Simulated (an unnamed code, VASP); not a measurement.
# RbRe2 in VASP and in the unnamed code

File INCAR:

```
SYSTEM = RbRe2
PREC = Accurate
ENCUT = 600
EDIFF = 1E-6
ISMEAR = 0
SIGMA = 0.1
LREAL = .FALSE.
LASPH = .TRUE.
NELM = 80
ALGO = Fast
ISIF = 3
LWAVE = .FALSE.
LCHARG = .FALSE.
GGA = PE
IBRION = 2
NSW = 100
EDIFFG = -0.01
```

Contents of KPOINTS:

```
Automatic mesh
0
G
  12 12 8
  0 0 0
```

Contents of POSCAR:

```
RbRe2
1.0
    4.1134787378      0.0000000000      0.0000000000
   -2.0567393689      3.5623770849      0.0000000000
    0.0000000000      0.0000000000      6.2204810351
Rb Re
1 2
Direct
    0.0000000000      0.0000000000      0.0000000000
    0.3333333333      0.6666666667      0.5000000000
    0.6666666667      0.3333333333      0.5000000000
```

Input for the unnamed code:

```yaml
crystal:
  lattice:
    - [4.1134787378, 0.0, 0.0]
    - [-2.0567393689, 3.5623770849, 0.0]
    - [0.0, 0.0, 6.2204810351]
  atoms:
    - { symbol: Rb, position: [0.0, 0.0, 0.0] }
    - { symbol: Re, position: [0.3333333333, 0.6666666667, 0.5] }
    - { symbol: Re, position: [0.6666666667, 0.3333333333, 0.5] }
basis:
  ecutwfc: 420
kpoints:
  mp_grid: { grid: [12, 12, 8] }
hamiltonian:
  xc: pbe
scf:
  occupations: { method: gaussian, width: 0.1 }
output:
  forces: true
  stress: true
  eigenvalues: true
  write_density: true
  write_potential: true
  elf: true
  volumetric_format: npy
relax:
  adjacent_minimum: "off"
  f_tol: 0.01
  max_steps: 80
  cell: { stress_tol: 0.05 }
```

Alike in both runs: task relaxation of cell and atoms; functional PBE; k mesh 12 × 12 × 8; occupations gaussian, width 0.1 eV; no spin polarisation.

```csv
,VASP,unnamed code
version,VASP 6.6.1,unnamed code
potentials or method,"VASP PAW PBE potentials, release 64 (Rb_sv, Re)","scalar-relativistic, plane waves, PAW"
plane-wave cutoff (eV),600,420
valence electrons in the cell,23,39
```

VASP gave:

* gap on the k mesh at the Fermi level, each at its own relaxed structure (eV): none
* relaxed volume (Å³/atom): 30.31
* relaxed length of the cell vector where the two differ most in proportion (Å): 4.088

Question: Estimate the unnamed code's values.

Answer: gap on the k mesh at the Fermi level, each at its own relaxed structure (eV): none; relaxed volume (Å³/atom): 30.55; relaxed length of the cell vector where the two differ most in proportion (Å): 4.108.

A gap of «none» marks a metal or a gap that the smearing closes. VASP's potentials hold 23 valence electrons a cell and the unnamed code's 39, so a difference there can come from the potentials and not from the codes.

Spin-orbit coupling is off throughout.

Run times:

- unnamed code: 40 s of wall time on 1 thread of an Intel Xeon at 2.6 GHz (Ice Lake), started by `dft run input.yaml --threads 1 --pin off --max-ram 2560MiB --backend cpu --events-out ev --progress --plain --runs-dir out`.

Each time is that of a single run on a shared host, so it is rough. The unnamed code's time covers its whole relaxation, of 5 steps. The unnamed code was a development build.
